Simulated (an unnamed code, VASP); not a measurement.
# Two plane-wave programs on Ni

The input INCAR:

```
SYSTEM = Ni
ALGO = Normal
EDIFF = 1E-6
ENCUT = 600
GGA = RP
GGA_COMPAT = .False.
ISIF = 2
ISMEAR = -1
LASPH = .True.
LCHARG = .False.
LREAL = .False.
LWAVE = .False.
NBANDS = 17
NELM = 120
PREC = Accurate
SIGMA = 0.1
```

File KPOINTS:

```
k-points
0
Gamma
  12 12 12
  0 0 0
```

POSCAR

```
Ni
1.0
    0.0000000000      2.6474217066      2.6474217066
    2.6474217066      0.0000000000      2.6474217066
    2.6474217066      2.6474217066      0.0000000000
Ni
2
Direct
    0.1250000000      0.1250000000      0.1250000000
    0.8750000000      0.8750000000      0.8750000000
```

Input for the unnamed code:

```yaml
crystal:
  lattice:
    - [0.0, 2.6474217066, 2.6474217066]
    - [2.6474217066, 0.0, 2.6474217066]
    - [2.6474217066, 2.6474217066, 0.0]
  atoms:
    - { symbol: Ni, position: [0.125, 0.125, 0.125] }
    - { symbol: Ni, position: [0.875, 0.875, 0.875] }
hamiltonian:
  xc: rpbe
  pseudopotentials:
    kind: paw
    paw:
      Ni: "pseudopotentials/Ni.paw"
basis:
  ecutwfc: 420
  fft_grid_basis: typed
kpoints:
  mp_grid: { grid: [12, 12, 12], shift: [0, 0, 0] }
magnetization:
  spin_polarized: false
scf:
  occupations: { method: fermi_dirac, width: 0.1 }
  lower_state_search: "off"
output:
  stress: true
```

Alike in both runs: task single point; functional RPBE; k mesh 12 × 12 × 12; occupations fermi-dirac, width 0.1 eV; no spin polarisation.

|  | VASP | unnamed code |
| --- | --- | --- |
| version | VASP 6.6.1 | unnamed code |
| potentials or method | VASP PAW PBE potentials, release 64 (Ni) | plane waves (420 eV) with PAW, scalar-relativistic |
| plane-wave cutoff (eV) | 600 | 420 |
| valence electrons in the cell | 20 | 36 |

VASP gave:

* pressure (GPa): -5.0

Problem. Which values does the unnamed code return?

Solution. Pressure (GPa): -5.1.

VASP's potentials were made for PBE, not for RPBE. The functional is the same, so the differences come from potentials, cutoffs and numerics. VASP's potentials hold 20 valence electrons a cell and the unnamed code's 36, so a difference there can come from the potentials and not from the codes.

Run times:

- unnamed code: 2.8 s of wall time on 2 threads of an Arm Neoverse N1.

Each time is that of a single run on a host shared with other jobs, which can slow it. A run may also have computed things that aren't shown. The unnamed code was a development build.
